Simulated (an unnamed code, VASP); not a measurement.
## Two plane-wave programs on Ga3B2As

File INCAR:

```
  PREC = Accurate
  ENCUT = 500
  EDIFF = 1E-6
  ISMEAR = 0
  SIGMA = 0.1
  LREAL = False
  LASPH = True
  NELM = 120
  ALGO = Normal
  ISIF = 2
  LWAVE = False
  LCHARG = True
  GGA = PE
  LELF = True
  LVHAR = True
  NBANDS = 34
  GGA_COMPAT = False
```

The input KPOINTS:

```
regular mesh
0
Gamma
  8 8 12
```

The input POSCAR:

```
Ga3B2As
1.0
    3.3272515883     -4.3735168065      0.0000000000
    3.3272515883      4.3735168065      0.0000000000
    0.0000000000      0.0000000000      3.1370359145
Ga B As
3 2 1
Direct
    0.0000000000      0.0000000000      0.0000000000
    0.5000000000      0.0000000000      0.5000000000
    0.0000000000      0.5000000000      0.5000000000
    0.2414421762      0.7585578238      0.0000000000
    0.7585578238      0.2414421762      0.0000000000
    0.5000000000      0.5000000000      0.0000000000
```

Input for the unnamed code:

```yaml
crystal:
  lattice:
    - [3.3272515883, -4.3735168065, 0.0]
    - [3.3272515883, 4.3735168065, 0.0]
    - [0.0, 0.0, 3.1370359145]
  atoms:
    - { symbol: Ga, position: [0.0, 0.0, 0.0] }
    - { symbol: Ga, position: [0.5, 0.0, 0.5] }
    - { symbol: Ga, position: [0.0, 0.5, 0.5] }
    - { symbol: B, position: [0.2414421762, 0.7585578238, 0.0] }
    - { symbol: B, position: [0.7585578238, 0.2414421762, 0.0] }
    - { symbol: As, position: [0.5, 0.5, 0.0] }
basis:
  ecutwfc: 420
  xc_grid: 1
kpoints:
  mp_grid: { grid: [8, 8, 12] }
hamiltonian:
  xc: pbe
scf:
  occupations: { method: gaussian, width: 0.001 }
output:
  forces: true
  eigenvalues: true
  stress: true
```

Alike in both runs: task single point; functional PBE; k mesh 8 × 8 × 12; no spin polarisation.

|  | VASP | unnamed code |
| --- | --- | --- |
| version | VASP 6.6.1 | unnamed code |
| potentials or method | VASP PAW PBE potentials, release 64 (Ga_d, B, As) | scalar-relativistic, plane waves, PAW |
| plane-wave cutoff (eV) | 500 | 420 |
| occupations | gaussian, width 0.1 eV | gaussian, width 0.001 eV |
| valence electrons in the cell | 50 | 60 |

```tsv
	VASP	unnamed code	unnamed code less VASP
gap on the k mesh at the Fermi level (eV)	none	none	-
pressure (GPa)	0.1	0.0	-0.10
traceless stress, the component that is largest in VASP (GPa)	0.06	-0.02	-0.081
rms of the force components (eV/Å)	0.004	0.000	-0.0038
```

Atom by atom the forces differ by 0.004 eV/Å (rms over components). A gap of «none» marks a metal or a gap that the smearing closes. VASP's potentials hold 50 valence electrons a cell and the unnamed code's 60, so a difference there can come from the potentials and not from the codes.

Cost of the runs:

|  | unnamed code | VASP |
| --- | --- | --- |
| wall time | 22 s | not given |
| run on | 1 thread | 1 core |
| processor | Intel Xeon at 2.7 GHz | Intel Xeon |
| launch command | `dft run input.yaml --threads 1 --pin off --max-ram 2560MiB --backend cpu --events-out ev --progress --plain --runs-dir out` | `mpirun -np 1 vasp_std > vasp.out` |

Each run was timed once on a shared host, so it is rough. A run may also have computed things that aren't shown. The unnamed code was a development build.
